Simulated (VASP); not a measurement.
## Be6S: single point with PBE

The system is Be6S.

```
CELL_PARAMETERS angstrom
3.89971 0.00000 0.00000
-1.94986 3.37725 0.00000
0.00000 0.00000 5.48518
ATOMIC_POSITIONS crystal
Be 0.66567 0.66567 0.33693
Be 0.00000 0.66567 0.66307
Be 0.66567 0.00000 0.66307
Be 0.33433 0.33433 0.66307
Be 0.00000 0.33433 0.33693
Be 0.33433 0.00000 0.33693
S 0.00000 0.00000 0.00000
```

The cell was generated, and may not be a known phase.

```json
{
  "Program": "VASP 6.6.1",
  "Task": "single point",
  "Functional": "PBE",
  "Potentials or basis": "VASP PAW PBE potentials, release 64 (Be, S)",
  "Cutoff": "600 eV",
  "k mesh": "4 × 4 × 4",
  "Occupations": "gaussian, width 0.2 eV",
  "Spin": "no spin polarisation",
  "Dipole correction": "no",
  "Further INCAR settings": "ALGO = Normal; EDIFF = 1e-06; NBANDS = 18"
}
```

| Quantity | Value |
| --- | --- |
| Pressure | 0.1 GPa |
| Largest force | 0.011 eV/Å |
| Band gap on the k mesh | zero (bands 9 and 10 overlap by 0.05 eV) |

Forces in eV/Å, atoms in the order of the input:
```
Be  -0.005 -0.009 -0.004
Be   0.005 -0.009  0.004
Be  -0.010  0.000  0.004
Be   0.005  0.009  0.004
Be  -0.005  0.009 -0.004
Be   0.010  0.000 -0.004
S    0.000  0.000  0.000
```

Levels at points of the mesh, in eV from the Fermi level:
```tsv
k point	band 7	band 8	band 9	band 10	band 11	band 12
(0.00, 0.00, 0.00)	-0.55	-0.07	-0.07	0.16	0.78	0.78
(0.50, 0.00, 0.00)	-3.48	-2.93	-1.42	2.02	2.25	4.06
(0.00, 0.00, 0.50)	-0.67	-0.42	-0.13	-0.13	0.89	0.89
(0.50, 0.00, 0.50)	-2.43	-2.05	-0.82	0.75	1.04	2.20
```

It took 23 s on 1 thread of Intel Xeon 8481C, with other jobs on the host, peak memory 0.21 GiB.

Caveat: the k points lie up to 0.47 Å⁻¹ apart; semilocal functionals underestimate gaps, and a narrow one can read as zero.
